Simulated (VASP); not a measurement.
Wanted: the native input for a VASP 6.6.1 run.

```yaml
Task: electric field gradients
Functional: LDA
Potentials_or_basis: VASP PAW LDA potentials, release 64 (Zr_sv, B)
Cutoff: 420 eV
k_mesh: 13 × 13 × 10
Occupations: fermi-dirac, width 0.03 eV
Spin: no spin polarisation
Dipole_correction: no
Further_INCAR_settings: ALGO = Normal; EDIFF = 1e-08; NBANDS = 16
```

The structure of ZrB2 lies in POSCAR:

```
ZrB2
1.0
    3.1333498272      0.0000000000      0.0000000000
   -1.5666749137      2.7135605494      0.0000000000
    0.0000000000      0.0000000000      3.5200000000
Zr B
1 2
Direct
    0.0000000000      0.0000000000      0.0000000000
    0.3333333333      0.6666666667      0.5000000000
    0.6666666667      0.3333333333      0.5000000000
```

This cell differs from its parent crystal: equal xx and yy strain of -1 %.

These files were run (other wordings do the same):

INCAR

```
PREC     = Accurate       # precision mode
ENCUT    = 420            # plane-wave cutoff, eV
EDIFF    = 1E-8           # SCF threshold, eV
ISMEAR   = -1             # smearing method
SIGMA    = 0.03           # smearing width, eV
LREAL    = F              # projectors in reciprocal space
LASPH    = T              # aspherical terms in the spheres
NELM     = 120            # most SCF steps
ALGO     = Normal         # electronic algorithm
ISIF     = 2              # what is computed and relaxed
LWAVE    = F              # write WAVECAR
LCHARG   = F              # write CHGCAR
LEFG     = T            
NBANDS   = 16             # bands
GGA_COMPAT= F
```

KPOINTS

```
regular mesh
0
Gamma
  13 13 10
```

Potentials or basis: VASP PAW LDA potentials, release 64 (Zr_sv, B).

Launch:

```console
$ cat potpaw_LDA.64/Zr_sv/POTCAR potpaw_LDA.64/B/POTCAR > POTCAR
$ mpirun -np 1 vasp_std > vasp.out
```

It gave:

```yaml
Pressure: -1.7 GPa
Band_gap_on_the_k_mesh: zero (bands 9 and 10 overlap by 0.89 eV)
Largest_electric_field_gradient_by_atom: Zr +45.9; B +2.3 V/Å²
```

Caveat: the cell differs from its parent crystal (equal xx and yy strain of -1 %); without QUAD_EFG the Cq values of the log hold for a quadrupole moment of 1 mb, not for the nuclei.

Run time: 27 s on 1 thread of Intel Xeon 8481C (shared host), peak memory 0.16 GiB.
